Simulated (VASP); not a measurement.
# Si (Fd-3m) in VASP: a series of runs

Si is run at these levels: PBE+D3(BJ); tasks: single point, relaxation of cell and atoms.

Everything below comes from runs of VASP 6.6.1. Logs are shortened: lines on timing, memory, paths and dates and some standing lists are left out, and cuts for length are marked.

## Step 1: The cell of the first run

It takes space group Fd-3m (No. 227, cubic). Conventional cell: a = 5.421 Å, b = 5.421 Å, c = 5.421 Å, α = 90.00°, β = 90.00°, γ = 90.00°. Within 3.1 Å of Si (site symmetry -43m) lie 4 Si at 2.35 Å.

## Step 2: Single point, PBE+D3(BJ)

File INCAR:

```
SYSTEM = Si
PREC = Accurate
ENCUT = 500
EDIFF = 1E-6
ISMEAR = 0
SIGMA = 0.02
LREAL = .False.
LASPH = .True.
NELM = 120
ALGO = Normal
ISIF = 2
LWAVE = .False.
LCHARG = .False.
GGA = PE
IVDW = 12
NBANDS = 11
GGA_COMPAT = .False.
```

File KPOINTS:

```
Automatic mesh
0
Gamma
  10 10 10
  0 0 0
```

File POSCAR:

```
Si
1.0
    0.0000000000      2.7107384823      2.7107384823
    2.7107384823      0.0000000000      2.7107384823
    2.7107384823      2.7107384823      0.0000000000
Si
2
Direct
    0.0000000000      0.0000000000      0.0000000000
    0.2500000000      0.2500000000      0.2500000000
```

Potentials or basis: VASP PAW PBE potentials, release 64 (Si).

Run with:

```
> cat potpaw_PBE.64/Si/POTCAR > POTCAR
> mpirun -np 1 vasp_std > vasp.out
```

OUTCAR:

```text
SYSTEM = Si
   PREC = Accurate
   ENCUT = 500
   EDIFF = 1E-6
   ISMEAR = 0
   LREAL = .False.
   LASPH = .True.
   NELM = 120
   ISIF = 2
   GGA = PE
   IVDW = 12
 IVDW          = 12

 ion  position               nearest neighbor table
   1  0.000  0.000  0.000-   2 2.35   2 2.35   2 2.35   2 2.35
   2  0.250  0.250  0.250-   1 2.35   1 2.35   1 2.35   1 2.35

  LATTYP: Found a face centered cubic cell.
 ALAT       =     5.4214769646

  Lattice vectors:

 A1 = (   0.0000000000,   2.7107384823,   2.7107384823)
 A2 = (   2.7107384823,   0.0000000000,   2.7107384823)
 A3 = (   2.7107384823,   2.7107384823,   0.0000000000)

Analysis of symmetry for initial positions (statically):
=====================================================================
 Subroutine PRICEL returns:
 Original cell was already a primitive cell.

 Routine SETGRP: Setting up the symmetry group for a
 face centered cubic supercell.

 Subroutine GETGRP returns: Found 48 space group operations
 (whereof 24 operations were pure point group operations)
 out of a pool of 48 trial point group operations.

The static configuration has the point symmetry T_d .
 The point group associated with its full space group is O_h .

Analysis of symmetry for dynamics (positions and initial velocities):
=====================================================================
 Subroutine PRICEL returns:
 Original cell was already a primitive cell.

 Routine SETGRP: Setting up the symmetry group for a
 face centered cubic supercell.

 Subroutine GETGRP returns: Found 48 space group operations
 (whereof 24 operations were pure point group operations)
 out of a pool of 48 trial point group operations.

The dynamic configuration has the point symmetry T_d .
 The point group associated with its full space group is O_h .

 Subroutine INISYM returns: Found 48 space group operations
 (whereof 24 operations are pure point group operations),
 and found     1 'primitive' translations

----------------------------------------------------------------------------------------

                                     Primitive cell

  volume of cell :      39.8376

  direct lattice vectors                    reciprocal lattice vectors
     0.000000000  2.710738482  2.710738482    -0.184451581  0.184451581  0.184451581
     2.710738482  0.000000000  2.710738482     0.184451581 -0.184451581  0.184451581
     2.710738482  2.710738482  0.000000000     0.184451581  0.184451581 -0.184451581

  length of vectors
[... 91 lines left out ...]
   TEBEG  =    0.0;   TEEND  =   0.0 temperature during run
   PSTRESS=    0.0 pullay stress
   NELECT =       8.0000    total number of electrons
   NUPDOWN=      -1.0000    fix difference up-down
   EMIN   =  10.00;   EMAX   =-10.00  energy-range for DOS
   EFERMI =   0.00;   METHOD = LEGACY
   ISMEAR =     0;   SIGMA  =   0.02  broadening in eV -4-tet -1-fermi 0-gaus
   EFERMI_NEDOS =   21; number of points for ismear=-14 and -15
   IALGO  =     38    algorithm
   IMIX   =      4    mixing-type and parameters
     AMIX     =   0.40;   BMIX     =  1.00
     AMIX_MAG =   1.60;   BMIX_MAG =  1.00
  volume/ion in A,a.u.               =      19.92       134.42
  Fermi-wavevector in a.u.,A,eV,Ry     =   0.958680  1.811643 12.504682  0.919068
  Thomas-Fermi vector in A             =   2.087809
   LORBIT       =      0    0 simple, 1 ext, 2 COOP (PROOUT), +10 PAW based schemes
   GGA     = PE    functional components
   LHFCALC =     F    Hartree Fock is set to
   AEXX    =    0.0000 exact exchange contribution
   IVDW    =    12    specifies the selected vdW correction
   LEPSILON=     F    determine dielectric tensor
   LRPA    =     F    only Hartree local field effects (RPA)
 non-spin polarized calculation
 Gauss-broadening in eV      SIGMA  =   0.02
  energy-cutoff  :      500.00
  volume of cell :       39.84
 maximum number of plane-waves:      1031
   NGX = 13   NGY = 13   NGZ = 13

 number of electron       8.0000001 magnetization

 Free energy of the ion-electron system (eV)
  ---------------------------------------------------
  ext. energy  EPLUGINS =         0.00000000
  ---------------------------------------------------
  free energy    TOTEN  =       -10.84132931 eV

  energy without entropy =      -10.84132931  energy(sigma->0) =      -10.84132931

 E-fermi :   6.0275     XC(G=0):  -9.4292

 val. band max:        5.8775281378   @ k =   0.0000   0.0000   0.0000
 cond. band min:       6.4503125812   @ k =   0.4000   0.4000   0.0000
 fundamental gap:      0.5727844434
 Fermi energy:         6.0275203659

 k-point     1 :       0.0000    0.0000    0.0000
  band No.  band energies     occupation
      1      -6.1150      2.00000
      2       5.8775      2.00000
      3       5.8775      2.00000
      4       5.8775      2.00000
      5       8.4454      0.00000
      6       8.4454      0.00000
      7       8.4454      0.00000
      8       9.3103      0.00000
      9      13.6002      0.00000
     10      13.6002      0.00000
     11      13.8574      0.00000
[... 309 lines left out ...]
 k-point    24 :       0.4000    0.3000    0.0000
  band No.  band energies     occupation
      1      -3.9430      2.00000
      2       0.4534      2.00000
      3       3.0100      2.00000
      4       3.4343      2.00000
      5       6.9223      0.00000
      6       8.1178      0.00000
      7      12.8598      0.00000
      8      12.9681      0.00000
      9      16.3637      0.00000
     10      16.7117      0.00000
     11      18.0748      0.00000

 [... further k-points ...]

------------------------ aborting loop because EDIFF is reached ----------------------------------------

 Edisp (eV)   -0.63150

 E8    (eV) :    -0.2619

  FORCE on cell =-STRESS in cart. coord.  units (eV):
  Direction    XX          YY          ZZ          XY          YZ          ZX
  --------------------------------------------------------------------------------------
  -------------------------------------------------------------------------------------
  Total      -0.01929    -0.01929    -0.01929     0.00000     0.00000     0.00000
  in kB      -0.77567    -0.77567    -0.77567     0.00000     0.00000     0.00000
  external pressure =       -0.78 kB  Pullay stress =        0.00 kB

 VOLUME and BASIS-vectors are now :
 -----------------------------------------------------------------------------
  energy-cutoff  :      500.00
  volume of cell :       39.84
      direct lattice vectors                 reciprocal lattice vectors
     0.000000000  2.710738482  2.710738482    -0.184451581  0.184451581  0.184451581
     2.710738482  0.000000000  2.710738482     0.184451581 -0.184451581  0.184451581
     2.710738482  2.710738482  0.000000000     0.184451581  0.184451581 -0.184451581

 POSITION                                       TOTAL-FORCE (eV/Angst)
 -----------------------------------------------------------------------------------
      0.00000      0.00000      0.00000         0.000000      0.000000      0.000000
      1.35537      1.35537      1.35537        -0.000000     -0.000000     -0.000000
 -----------------------------------------------------------------------------------
    total drift:                                0.000000      0.000000     -0.000000

  FREE ENERGIE OF THE ION-ELECTRON SYSTEM (eV)
  ---------------------------------------------------
  free  energy   TOTEN  =       -11.4728300509 eV

  energy  without entropy=      -11.4728300509  energy(sigma->0) =      -11.47283005
```

Run time: 9.2 s. Hardware: 1 thread of Intel Xeon 8481C, shared host; peak memory 0.16 GiB.

What came out:

```yaml
Free_energy: -11.4728 eV
Pressure: -0.1 GPa
Band_gap_on_the_k_mesh: 0.57 eV (least direct gap 2.57 eV)
Dispersion_energy_per_atom: -0.316 eV
```

Levels at points of the mesh, in eV from the valence-band top:
```tsv
k point	band 1	band 2	band 3	band 4	band 5	band 6	band 7	band 8	band 9
(0.00, 0.00, 0.00)	-11.99	0.00	0.00	0.00	2.57	2.57	2.57	3.43	7.72
(0.50, 0.00, 0.00)	-9.65	-6.99	-1.20	-1.20	1.56	3.34	3.34	7.74	10.56
(0.50, 0.50, 0.00)	-7.83	-7.83	-2.86	-2.86	0.70	0.70	10.16	10.16	10.99
```

## Step 3: Relaxation of cell and atoms, PBE+D3(BJ)

File INCAR:

```
SYSTEM = Si
ALGO = Normal
EDIFF = 1E-7
EDIFFG = -0.002
ENCUT = 500
GGA = PE
GGA_COMPAT = .FALSE.
IBRION = 2
ISIF = 3
ISMEAR = 0
IVDW = 12
LASPH = .TRUE.
LCHARG = .FALSE.
LREAL = .FALSE.
LWAVE = .FALSE.
NELM = 120
NELMIN = 4
NSW = 100
PREC = Accurate
SIGMA = 0.02
```

File KPOINTS:

```
k-points
0
G
  12 12 12
  0 0 0
```

POSCAR is that of step 2.

Potentials or basis: VASP PAW PBE potentials, release 64 (Si).

Run with:

```
> cat potpaw_PBE.64/Si/POTCAR > POTCAR
> mpirun -np 1 vasp_std > vasp.out
```

OUTCAR:

```text
SYSTEM = Si
   EDIFF = 1E-7
   EDIFFG = -0.002
   ENCUT = 500
   GGA = PE
   IBRION = 2
   ISIF = 3
   ISMEAR = 0
   IVDW = 12
   LASPH = .TRUE.
   LREAL = .FALSE.
   NELM = 120
   NELMIN = 4
   NSW = 100
   PREC = Accurate
 IVDW          = 12

 ion  position               nearest neighbor table
   1  0.000  0.000  0.000-   2 2.35   2 2.35   2 2.35   2 2.35
   2  0.250  0.250  0.250-   1 2.35   1 2.35   1 2.35   1 2.35

  LATTYP: Found a face centered cubic cell.
 ALAT       =     5.4214769646

  Lattice vectors:

 A1 = (   0.0000000000,   2.7107384823,   2.7107384823)
 A2 = (   2.7107384823,   0.0000000000,   2.7107384823)
 A3 = (   2.7107384823,   2.7107384823,   0.0000000000)

Analysis of symmetry for initial positions (statically):
=====================================================================
 Subroutine PRICEL returns:
 Original cell was already a primitive cell.

[... 254 lines left out ...]
 Free energy of the ion-electron system (eV)
  ---------------------------------------------------
  ext. energy  EPLUGINS =         0.00000000
  ---------------------------------------------------
  free energy    TOTEN  =       -10.84131418 eV

  energy without entropy =      -10.84131418  energy(sigma->0) =      -10.84131418

 E-fermi :   6.0310     XC(G=0):  -9.4329

 val. band max:        5.8872539022   @ k =   0.0000   0.0000   0.0000
 cond. band min:       6.4492497957   @ k =   0.4167   0.4167   0.0000
 fundamental gap:      0.5619958935
 Fermi energy:         6.0310267663

 k-point     1 :       0.0000    0.0000    0.0000
  band No.  band energies     occupation
      1      -6.1119      2.00000
      2       5.8873      2.00000
      3       5.8873      2.00000
      4       5.8873      2.00000
      5       8.4555      0.00000
      6       8.4555      0.00000
      7       8.4555      0.00000
      8       9.3313      0.00000
[... 243 lines left out ...]
 k-point    24 :      -0.4167    0.1667    0.0000
  band No.  band energies     occupation
      1      -3.4903      2.00000
      2      -0.8986      2.00000
      3       2.8856      2.00000
      4       4.2889      2.00000
      5       8.0790      0.00000
      6       9.9710      0.00000
      7      10.2872      0.00000
      8      13.8903      0.00000

 [... further k-points ...]

------------------------ aborting loop because EDIFF is reached ----------------------------------------

 Edisp (eV)   -0.63211

 E8    (eV) :    -0.2621
[... 25 lines left out ...]
  FREE ENERGIE OF THE ION-ELECTRON SYSTEM (eV)
  ---------------------------------------------------
  free  energy   TOTEN  =       -11.4734213959 eV

  energy  without entropy=      -11.4734213959  energy(sigma->0) =      -11.47342140

 reached required accuracy - stopping structural energy minimisation
```

CONTCAR:

```text
Si
   1.00000000000000
     0.0000000000000000    2.7098660930735390    2.7098660930735390
     2.7098660930735390    0.0000000000000000    2.7098660930735390
     2.7098660930735390    2.7098660930735390   -0.0000000000000000
  Si
     2
Direct
     0.0000000000000000    0.0000000000000000    0.0000000000000000
     0.2500000000000000    0.2500000000000000    0.2500000000000000

  0.00000000E+00  0.00000000E+00  0.00000000E+00
  0.00000000E+00  0.00000000E+00  0.00000000E+00
```

Wall time 26 s (1 thread of Intel Xeon 8481C, shared host); peak memory 0.16 GiB.

What came out:

```yaml
Free_energy: -11.4734 eV
Relaxed_volume: 19.90 Å³/atom
Relaxed_cell: a = 3.832 Å, b = 3.832 Å, c = 3.832 Å, α = 60.00°, β = 60.00°, γ = 60.00°
Space_group_after_relaxing_to_0.1_Å: Fd-3m (No. 227)
Energy_gained_by_relaxing: 0.0 meV/atom
Ionic_steps: 3
Pressure_after_relaxing: 0.0 GPa
Band_gap_on_the_k_mesh: 0.56 eV (least direct gap 2.57 eV)
Dispersion_energy_per_atom: -0.316 eV
```

Final structure:
```
Si
1.0
     0.00000    2.70987    2.70987
     2.70987    0.00000    2.70987
     2.70987    2.70987    0.00000
Si
2
Direct
  0.00000 0.00000 0.00000
  0.25000 0.25000 0.25000
```

Levels at points of the mesh, in eV from the valence-band top:
```
           k point  band 1  band 2  band 3  band 4  band 5  band 6  band 7  band 8
(0.00, 0.00, 0.00)  -12.00    0.00    0.00    0.00    2.57    2.57    2.57    3.44
(0.50, 0.00, 0.00)   -9.65   -6.99   -1.20   -1.20    1.56    3.34    3.34    7.74
(0.50, 0.50, 0.00)   -7.83   -7.83   -2.86   -2.86    0.70    0.70   10.17   10.17
```

A k mesh can miss the band edges.

## Step 4: Single point, PBE+D3(BJ)

File INCAR:

```
ALGO = Normal
EDIFF = 1E-6
ENCUT = 500
GGA = PE
GGA_COMPAT = F
ISIF = 2
ISMEAR = 0
IVDW = 12
LASPH = T
LCHARG = T
LELF = T
LREAL = F
LVHAR = T
LWAVE = F
NBANDS = 11
NELM = 120
PREC = Accurate
SIGMA = 0.02
```

File KPOINTS:

```
k-points
0
Gamma
  12 12 12
```

POSCAR is that of step 3.

Run with:

```
> cat potpaw_PBE.64/Si/POTCAR > POTCAR
> mpirun -np 1 vasp_std > vasp.out
```

Run time: 20 s. Hardware: 1 thread of Intel Xeon 8481C, shared host; peak memory 0.17 GiB.

The run converged. Its results:

- Free energy: -11.4734 eV
- Pressure: -0.1 GPa
- Band gap on the k mesh: 0.56 eV (least direct gap 2.57 eV)
- Dispersion energy per atom: -0.316 eV

Levels at points of the mesh, in eV from the valence-band top:
| k point | band 1 | band 2 | band 3 | band 4 | band 5 | band 6 | band 7 | band 8 |
| --- | --- | --- | --- | --- | --- | --- | --- | --- |
| (0.00, 0.00, 0.00) | -11.99 | 0.00 | 0.00 | 0.00 | 2.57 | 2.57 | 2.57 | 3.43 |
| (0.50, 0.00, 0.00) | -9.65 | -6.99 | -1.20 | -1.20 | 1.56 | 3.34 | 3.34 | 7.74 |
| (0.50, 0.50, 0.00) | -7.83 | -7.83 | -2.86 | -2.86 | 0.70 | 0.70 | 10.16 | 10.16 |

## Step 5: The runs side by side

| task | cell | k mesh | gap on the mesh (eV) | pressure (GPa) |
| --- | --- | --- | --- | --- |
| single point | as given | 10 × 10 × 10 | 0.57 | -0.1 |
| relaxation of cell and atoms | relaxed | 12 × 12 × 12 | 0.56 | 0.0 |
| single point | as given | 12 × 12 × 12 | 0.56 | -0.1 |

Alike in all rows: level PBE+D3(BJ); potentials or basis VASP PAW PBE potentials, release 64 (Si); no spin polarisation; cutoff (eV) 500; smearing gaussian 0.02 eV.

Absolute energies hang on the potentials; compare differences alone.
